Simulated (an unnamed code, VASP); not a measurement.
MgSe: VASP and the unnamed code over several settings

```
Mg Se
1.0
     4.49026    0.00000    0.00000
    -2.24513    3.88868    0.00000
     0.00000    0.00000    2.75881
Mg Se
1 1
Direct
  0.00000 0.00000 0.00000
  0.66667 0.33333 0.50000
```

Single points on this cell with VASP 6.6.1 and the unnamed code. Each row is one pair of runs. Alike in all rows: spin: off; k mesh: 7 × 7 × 10; VASP's potentials, cutoff: VASP PAW PBE potentials, release 64 (Mg, Se), 600 eV; the unnamed code's potentials, cutoff: unnamed-code PAW, 420 eV.

| level | smearing | gap on the k mesh at the Fermi level (eV), VASP | gap on the k mesh at the Fermi level (eV), the unnamed code | pressure (GPa), VASP | pressure (GPa), the unnamed code |
| --- | --- | --- | --- | --- | --- |
| PBE | gaussian, width 0.013 eV | none | none | 2.7 | 2.7 |
| PBE | gaussian, width 0.014 eV | none | none | 2.7 | 2.7 |
| PBE | gaussian, width 0.015 eV | none | none | 2.7 | 2.7 |
| PBE | gaussian, width 0.016 eV | none | none | 2.7 | 2.7 |
| PBE | gaussian, width 0.017 eV | none | none | 2.7 | 2.7 |
| PBE | gaussian, width 0.018 eV | none | none | 2.7 | 2.7 |
| PBE | gaussian, width 0.019 eV | none | none | 2.7 | 2.7 |
| PBE | gaussian, width 0.02 eV | none | none | 2.7 | 2.7 |

Pressure (GPa): the two programs differ by at most 0.06.

VASP's potentials hold 8 valence electrons a cell and the unnamed code's 26, so a difference there can come from the potentials and not from the codes.

A gap of «none» marks a metal or a gap that the smearing closes.

Wall times: PBE single point in the unnamed code (8 runs), 2.4 to 2.6 s each on 2 threads of Arm Neoverse V1. The hosts were shared with other jobs. The unnamed code was a development build.
